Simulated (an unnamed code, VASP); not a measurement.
One calculation of Cs2Zr2Ru, two programs

```
Cs Zr Ru
1.0
     4.22418    0.00000    0.00000
    -2.11209    3.65824    0.00000
     0.00000    0.00000   13.59007
Cs Zr Ru
2 2 1
Direct
  0.33333 0.66667 0.67703
  0.66667 0.33333 0.32297
  0.33333 0.66667 0.07736
  0.66667 0.33333 0.92264
  0.00000 0.00000 0.00000
```

Alike in both runs: functional PBE; k mesh 12 × 12 × 4; occupations gaussian, width 0.1 eV; no spin polarisation.

The unnamed code relaxed the structure, and its values are those at the end. VASP's run is a single point on that final structure, the one shown.

```csv
,VASP,unnamed code
version,VASP 6.6.1,unnamed code
potentials or method,"VASP PAW PBE potentials, release 64 (Cs_sv, Zr_sv, Ru_pv)","scalar-relativistic, plane waves, PAW"
plane-wave cutoff (eV),520,420
valence electrons in the cell,56,58
```

|  | VASP | unnamed code | unnamed code less VASP |
| --- | --- | --- | --- |
| gap on the k mesh at the Fermi level (eV) | none | none | - |
| pressure (GPa) | 0.0 | 0.0 | 0.00 |
| rms of the force components (eV/Å) | 0.004 | 0.002 | -0.0025 |

A gap of «none» marks a metal or a gap that the smearing closes. VASP's potentials hold 56 valence electrons a cell and the unnamed code's 58, so a difference there can come from the potentials and not from the codes.

Spin-orbit coupling is off throughout.

Run times:

|  | unnamed code | VASP |
| --- | --- | --- |
| wall time | 182 s | not given |
| run on | 1 thread | 1 core |
| processor | Arm Neoverse V2 | Intel Xeon 6975P-C (Granite Rapids) |
| launch command | `dft run input.yaml --threads 1 --pin off --max-ram 2560MiB --backend cpu --events-out ev --progress --plain --runs-dir out` | `mpirun -np 1 vasp_std > vasp.out` |

Each run was timed once on a host shared with other jobs, which can slow it. The unnamed code's time covers its whole relaxation, of 5 steps. The unnamed code was a development build. These times show the scale of the cost.
